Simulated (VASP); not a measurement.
Pt, 1 atom in the cell. It takes space group Pm-3m (No. 221, cubic). The conventional cell has a = 2.625 Å, b = 2.625 Å, c = 2.625 Å, α = 90.00°, β = 90.00°, γ = 90.00°. Within 3.5 Å of Pt (site symmetry m-3m) lie 6 Pt at 2.62 Å. 

```yaml
Program: VASP 6.6.1
Task: single point
Functional: PBE
Potentials_or_basis: VASP PAW PBE potentials, release 64 (Pt)
Cutoff: 500 eV
k_mesh: 12 × 12 × 12
Occupations: fermi-dirac, width 0.08 eV
Spin: non-collinear spin, zero start, spin-orbit coupling
Starting_moments: "[[0.0, 0.0, 0.0]] μB"
Dipole_correction: no
Further_INCAR_settings: ALGO = Normal; EDIFF = 1e-06; NBANDS = 21
```

Potentials or basis: VASP PAW PBE potentials, release 64 (Pt).

The run is started by

```console
$ cat potpaw_PBE.64/Pt/POTCAR > POTCAR
$ mpirun -np 1 vasp_ncl > vasp.out
```

Hardware: 1 thread of Intel(R) Xeon(R) Platinum 8488C (Sapphire Rapids), with other jobs on the host.

Task: How long does it take, and how much memory?

Result: Run time: 31 s on 1 thread of Intel(R) Xeon(R) Platinum 8488C (Sapphire Rapids) (shared host), peak memory 0.18 GiB. Counts: scf iterations 12, k points 84.
